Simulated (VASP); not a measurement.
Crystal: Ti.

```
Ti
1.0
     2.95000    0.00000    0.00000
    -1.47500    2.55477    0.00000
     0.00000    0.00000    4.68000
Ti
2
Direct
  0.33333 0.66667 0.25000
  0.66667 0.33333 0.75000
```

- Program: VASP 6.6.1
- Task: relaxation of cell and atoms
- Functional: PBEsol
- Potentials or basis: VASP PAW PBE potentials, release 64 (Ti_sv)
- Cutoff: 500 eV
- k mesh: 7 × 7 × 4
- Occupations: gaussian, width 0.1 eV
- Spin: no spin polarisation

At the start: pressure -5.9 GPa; volume 17.64 Å³/atom.

Task: Where does the relaxation end?

Result: Over 6 steps the energy falls by 18.3 meV/atom and the volume is 16.69 Å³/atom (-5.4 %); space group P6_3/mmc (No. 194, to 0.1 Å) before and after.

The path:
```tsv
step	energy change (eV)	largest force (eV/Å)	pressure (GPa)	volume (Å³)
1	0.0000	0.0000	-5.92	35.27
2	-0.0146	0.0000	5.33	32.05
3	-0.0362	0.0000	0.00	33.41
4	-0.0362	0.0000	0.13	33.37
5	-0.0365	0.0000	0.12	33.37
6	-0.0366	0.0000	0.11	33.37
```

Final structure:
```
Ti
1.0
     2.88730    0.00000    0.00000
    -1.44365    2.50048    0.00000
     0.00000    0.00000    4.62217
Ti
2
Direct
  0.33333 0.66667 0.25000
  0.66667 0.33333 0.75000
```

Caveat: the PAW data sets were made with another functional, which shifts forces and pressure a little.

The PBEsol cell relaxation behind this (2 atoms in its input) took 82 s of wall time on one MPI rank of AMD EPYC (Zen 3). Launch command: `mpirun -np 1 vasp_std > vasp.out`. The host was shared with other jobs, which can slow a run.
